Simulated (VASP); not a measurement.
# S (Fd-3m) in VASP: notebook, part 2 of 2

VASP 6.6.1.

## Step 5: Single point, PBE

This run uses another cell than the first one, of 25.27 Å³/atom.

Input file INCAR:

```
SYSTEM = S
PREC = Accurate ; ENCUT = 520
EDIFF = 1E-7 ; ISMEAR = -1
SIGMA = 0.06122561905347299 ; LREAL = .False.
LASPH = .True. ; NELM = 60
ALGO = Normal ; ISIF = 2
LWAVE = .False. ; LCHARG = .False.
GGA = PE ; NBANDS = 13
```

Input file KPOINTS:

```
Automatic mesh
0
Gamma
  32 32 32
  0 0 0
```

Input file POSCAR:

```
S
1.0
    0.0000000000      2.9343470269      2.9343470269
    2.9343470269      0.0000000000      2.9343470269
    2.9343470269      2.9343470269      0.0000000000
S
2
Direct
    0.0000000000      0.0000000000      0.0000000000
    0.2500000000      0.2500000000      0.2500000000
```

Potentials or basis: VASP PAW PBE potentials, release 64 (S).

Command:

```console
> cat potpaw_PBE.64/S/POTCAR > POTCAR
> mpirun -np 1 vasp_std > vasp.out
```

OUTCAR:

```text
SYSTEM = S
   PREC = Accurate
   ENCUT = 520
   EDIFF = 1E-7
   ISMEAR = -1
   LREAL = .False.
   LASPH = .True.
   NELM = 60
   ISIF = 2
   GGA = PE

 ion  position               nearest neighbor table
   1  0.000  0.000  0.000-   2 2.54   2 2.54   2 2.54   2 2.54
   2  0.250  0.250  0.250-   1 2.54   1 2.54   1 2.54   1 2.54

  LATTYP: Found a face centered cubic cell.
 ALAT       =     5.8686940538

  Lattice vectors:

 A1 = (   0.0000000000,   2.9343470269,   2.9343470269)
 A2 = (   2.9343470269,   0.0000000000,   2.9343470269)
 A3 = (   2.9343470269,   2.9343470269,   0.0000000000)

Analysis of symmetry for initial positions (statically):
=====================================================================
 Subroutine PRICEL returns:
 Original cell was already a primitive cell.

 Routine SETGRP: Setting up the symmetry group for a
 face centered cubic supercell.

 Subroutine GETGRP returns: Found 48 space group operations
 (whereof 24 operations were pure point group operations)
 out of a pool of 48 trial point group operations.

The static configuration has the point symmetry T_d .
 The point group associated with its full space group is O_h .

Analysis of symmetry for dynamics (positions and initial velocities):
=====================================================================
 Subroutine PRICEL returns:
 Original cell was already a primitive cell.

 Routine SETGRP: Setting up the symmetry group for a
 face centered cubic supercell.

 Subroutine GETGRP returns: Found 48 space group operations
 (whereof 24 operations were pure point group operations)
 out of a pool of 48 trial point group operations.

The dynamic configuration has the point symmetry T_d .
 The point group associated with its full space group is O_h .

 Subroutine INISYM returns: Found 48 space group operations
 (whereof 24 operations are pure point group operations),
 and found     1 'primitive' translations

----------------------------------------------------------------------------------------

                                     Primitive cell

  volume of cell :      50.5318

  direct lattice vectors                    reciprocal lattice vectors
     0.000000000  2.934347027  2.934347027    -0.170395661  0.170395661  0.170395661
     2.934347027  0.000000000  2.934347027     0.170395661 -0.170395661  0.170395661
     2.934347027  2.934347027  0.000000000     0.170395661  0.170395661 -0.170395661

  length of vectors
     4.149793362  4.149793362  4.149793362     0.295133942  0.295133942  0.295133942

  position of ions in fractional coordinates (direct lattice)
     0.000000000  0.000000000  0.000000000
     0.250000000  0.250000000  0.250000000

  ion indices of the primitive-cell ions
   primitive index   ion index
                 1           1
                 2           2

----------------------------------------------------------------------------------------

 KPOINTS: Automatic mesh

Automatic generation of k-mesh.
 Grid dimensions read from file:
 generate k-points for:   32   32   32

 Generating k-lattice:

  Cartesian coordinates                     Fractional coordinates (reciprocal lattice)
    -0.005324864  0.005324864  0.005324864     0.031250000  0.000000000  0.000000000
[... 42 lines left out ...]
   number of dos      NEDOS =    301   number of ions     NIONS =      2
   total plane-waves  NPLWV =  32768
   dimension x,y,z NGX =    32 NGY =   32 NGZ =   32
   dimension x,y,z NGXF=    64 NGYF=   64 NGZF=   64
   ions per type =               2
   NGX,Y,Z   is equivalent  to a cutoff of  12.82, 12.82, 12.82 a.u.
   NGXF,Y,Z  is equivalent  to a cutoff of  25.64, 25.64, 25.64 a.u.
 SYSTEM =  S
   PREC   = accura    normal or accurate (medium, high low for compatibility)
   ISTART =      0    job   : 0-new  1-cont  2-samecut
   ICHARG =      2    charge: 1-file 2-atom 10-const
   ISPIN  =      1    spin polarized calculation?
   LNONCOLLINEAR =      F non collinear calculations
   LSORBIT =      F    spin-orbit coupling
   LASPH  =      T    aspherical Exc in radial PAW
   ENCUT  =  520.0 eV  38.22 Ry    6.18 a.u.   7.72  7.72  7.72*2*pi/ulx,y,z
   NELM   =     60;   NELMIN=  2; NELMDL= -5     # of ELM steps
   EDIFF  = 0.1E-06   stopping-criterion for ELM
   LREAL  =      F    real-space projection
   EDIFFG = 0.1E-05   stopping-criterion for IOM
   NSW    =      0    number of steps for IOM
   IBRION =     -1    ionic relax: 0-MD 1-quasi-New 2-CG
   NFREE  =      0    steps in history (QN), initial steepest desc. (CG)
   ISIF   =      2    stress and relaxation
   ISYM   =      2    0-nonsym 1-usesym 2-fastsym
   POTIM  = 0.5000    time-step for ionic-motion
   TEBEG  =    0.0;   TEEND  =   0.0 temperature during run
   PSTRESS=    0.0 pullay stress
   NELECT =      12.0000    total number of electrons
   NUPDOWN=      -1.0000    fix difference up-down
   EMIN   =  10.00;   EMAX   =-10.00  energy-range for DOS
   EFERMI =   0.00;   METHOD = LEGACY
   ISMEAR =    -1;   SIGMA  =   0.06  broadening in eV -4-tet -1-fermi 0-gaus
   EFERMI_NEDOS =   21; number of points for ismear=-14 and -15
   IALGO  =     38    algorithm
   IMIX   =      4    mixing-type and parameters
     AMIX     =   0.40;   BMIX     =  1.00
     AMIX_MAG =   1.60;   BMIX_MAG =  1.00
  volume/ion in A,a.u.               =      25.27       170.50
  Fermi-wavevector in a.u.,A,eV,Ry     =   1.013788  1.915781 13.983604  1.027766
  Thomas-Fermi vector in A             =   2.146977
   LORBIT       =      0    0 simple, 1 ext, 2 COOP (PROOUT), +10 PAW based schemes
   GGA     = PE    functional components
   LHFCALC =     F    Hartree Fock is set to
   AEXX    =    0.0000 exact exchange contribution
   IVDW    =     0    specifies the selected vdW correction
   LEPSILON=     F    determine dielectric tensor
   LRPA    =     F    only Hartree local field effects (RPA)
 non-spin polarized calculation
  energy-cutoff  :      520.00
  volume of cell :       50.53
 maximum number of plane-waves:      1383
   NGX = 15   NGY = 15   NGZ = 15

 number of electron      11.9999997 magnetization

 Free energy of the ion-electron system (eV)
  ---------------------------------------------------
  ext. energy  EPLUGINS =         0.00000000
  ---------------------------------------------------
  free energy    TOTEN  =        -6.24710716 eV

  energy without entropy =       -6.22258845  energy(sigma->0) =       -6.23484780

 E-fermi :   3.0154     XC(G=0):  -8.5214

 val. band max:        3.0139303849   @ k =   0.2500   0.1250   0.0312
 cond. band min:       3.0157265129   @ k =   0.2188   0.1250   0.0313
 fundamental gap:      0.0017961280
 Fermi energy:         3.0154237453

 k-point     1 :       0.0000    0.0000    0.0000
  band No.  band energies     occupation
      1     -12.4030      2.00000
      2      -6.2292      2.00000
      3      -0.6405      2.00000
      4      -0.6405      2.00000
      5      -0.6405      2.00000
      6       2.1694      2.00000
      7       2.1694      2.00000
      8       2.1694      2.00000
      9       8.6210      0.00000
     10      10.9884      0.00000
     11      10.9884      0.00000
     12      13.5550      0.00000
     13      13.5550      0.00000
[... 354 lines left out ...]
  band No.  band energies     occupation
      1     -12.0737      2.00000
      2      -7.1077      2.00000
      3      -1.0237      2.00000
      4      -1.0131      2.00000
      5      -0.6202      2.00000
      6       2.5440      1.99909
      7       2.7481      1.97493
      8       2.9374      1.56311
      9       9.6987      0.00000
     10      10.2967      0.00000
     11      10.6812      0.00000
     12      13.1201      0.00000
     13      14.9909      0.00000

 [... further k-points ...]

------------------------ aborting loop because EDIFF is reached ----------------------------------------

  FORCE on cell =-STRESS in cart. coord.  units (eV):
  Direction    XX          YY          ZZ          XY          YZ          ZX
  --------------------------------------------------------------------------------------
  -------------------------------------------------------------------------------------
  Total       -0.5404492     -0.5404492     -0.5404492      0.0000000      0.0000000      0.0000000
  in kB      -17.1356685    -17.1356685    -17.1356685      0.0000000      0.0000000      0.0000000
  external PRESSURE =     -17.1356685 kB  Pullay stress =       0.0000000 kB

 VOLUME and BASIS-vectors are now :
 -----------------------------------------------------------------------------
  energy-cutoff  :      520.00
  volume of cell :       50.53
      direct lattice vectors                 reciprocal lattice vectors
     0.000000000  2.934347027  2.934347027    -0.170395661  0.170395661  0.170395661
     2.934347027  0.000000000  2.934347027     0.170395661 -0.170395661  0.170395661
     2.934347027  2.934347027  0.000000000     0.170395661  0.170395661 -0.170395661

 POSITION                                       TOTAL-FORCE (eV/Angst)
 -----------------------------------------------------------------------------------
      0.00000      0.00000      0.00000         0.000000      0.000000      0.000000
      1.46717      1.46717      1.46717        -0.000000     -0.000000     -0.000000
 -----------------------------------------------------------------------------------
    total drift:                               -0.000000      0.000000      0.000000

  FREE ENERGIE OF THE ION-ELECTRON SYSTEM (eV)
  ---------------------------------------------------
  free  energy   TOTEN  =        -6.2471071580 eV

  energy  without entropy=       -6.2225884510  energy(sigma->0) =       -6.23484780
```

OSZICAR:

```text
N       E                     dE             d eps       ncg     rms          rms(c)
DAV:   1     0.420924345831E+02    0.42092E+02   -0.49661E+03 23322   0.754E+02
DAV:   2    -0.367686962473E+01   -0.45769E+02   -0.43637E+02 33752   0.133E+02
DAV:   3    -0.622202698550E+01   -0.25452E+01   -0.25157E+01 30677   0.307E+01
DAV:   4    -0.625010000409E+01   -0.28073E-01   -0.28061E-01 29091   0.402E+00
DAV:   5    -0.625063751308E+01   -0.53751E-03   -0.53748E-03 31407   0.544E-01    0.130E+01
DAV:   6    -0.624821873471E+01    0.24188E-02   -0.14285E-03 29633   0.302E-01    0.777E+00
DAV:   7    -0.624700207562E+01    0.12167E-02   -0.31249E-03 30302   0.425E-01    0.834E-02
DAV:   8    -0.624707547104E+01   -0.73395E-04   -0.17405E-04 29522   0.860E-02    0.316E-02
DAV:   9    -0.624710260665E+01   -0.27136E-04   -0.18690E-05 29332   0.279E-02    0.112E-02
DAV:  10    -0.624710676041E+01   -0.41538E-05   -0.32518E-06 29342   0.109E-02    0.485E-03
DAV:  11    -0.624710703986E+01   -0.27945E-06   -0.77655E-07 29037   0.534E-03    0.188E-03
DAV:  12    -0.624710714987E+01   -0.11001E-06   -0.27907E-08 22846   0.101E-03    0.442E-04
DAV:  13    -0.624710715804E+01   -0.81652E-08   -0.31489E-09 18191   0.407E-04
   1 F= -.62471072E+01 E0= -.62348478E+01  d E =-.245187E-01
```

stdout:

```text
POSCAR found type information on POSCAR S
 POSCAR found :  1 types and       2 ions
 scaLAPACK will be used
 LDA part: xc-table for (Slater+PW92), standard interpolation
 POSCAR, INCAR and KPOINTS ok, starting setup
 FFT: planning ... GRIDC
 FFT: planning ... GRID_SOFT
 FFT: planning ... GRID
 WAVECAR not read
 entering main loop
```

Wall time 5.6 min (1 thread of Intel Xeon 6975P-C (Granite Rapids), shared host); peak memory 0.51 GiB.

What came out:

| Quantity | Value |
| --- | --- |
| Free energy | -6.2471 eV |
| Pressure | -1.7 GPa |
| Band gap on the k mesh | zero (bands 6 and 7 overlap by 1.10 eV) |

Levels at points of the mesh, in eV from the Fermi level:
| k point | band 2 | band 3 | band 4 | band 5 | band 6 | band 7 | band 8 | band 9 | band 10 | band 11 |
| --- | --- | --- | --- | --- | --- | --- | --- | --- | --- | --- |
| (0.00, 0.00, 0.00) | -9.24 | -3.66 | -3.66 | -3.66 | -0.85 | -0.85 | -0.85 | 5.61 | 7.97 | 7.97 |
| (0.50, 0.00, 0.00) | -11.67 | -4.38 | -4.38 | -4.11 | 0.25 | 0.25 | 1.79 | 7.53 | 8.26 | 8.58 |
| (0.50, 0.50, 0.00) | -13.05 | -5.19 | -5.19 | -1.90 | -1.90 | 2.14 | 2.14 | 6.78 | 6.78 | 10.16 |

## Step 6: Overview

| cell | gap on the mesh (eV) | pressure (GPa) |
| --- | --- | --- |
| a = 4.012 Å, angles 60.0°, 2 atoms | none | 2.9 |
| a = 4.041 Å, angles 60.0°, 2 atoms | none | 1.8 |
| a = 4.123 Å, angles 60.0°, 2 atoms | none | -1.0 |
| a = 4.150 Å, angles 60.0°, 2 atoms | none | -1.7 |

Alike in all rows: task single point; level PBE; potentials or basis VASP PAW PBE potentials, release 64 (S); no spin polarisation; k mesh 32 × 32 × 32; cutoff (eV) 520; smearing fermi-dirac 0.0612256 eV.

Total energies depend on the potentials used, so only differences within one code and one set of settings carry meaning.
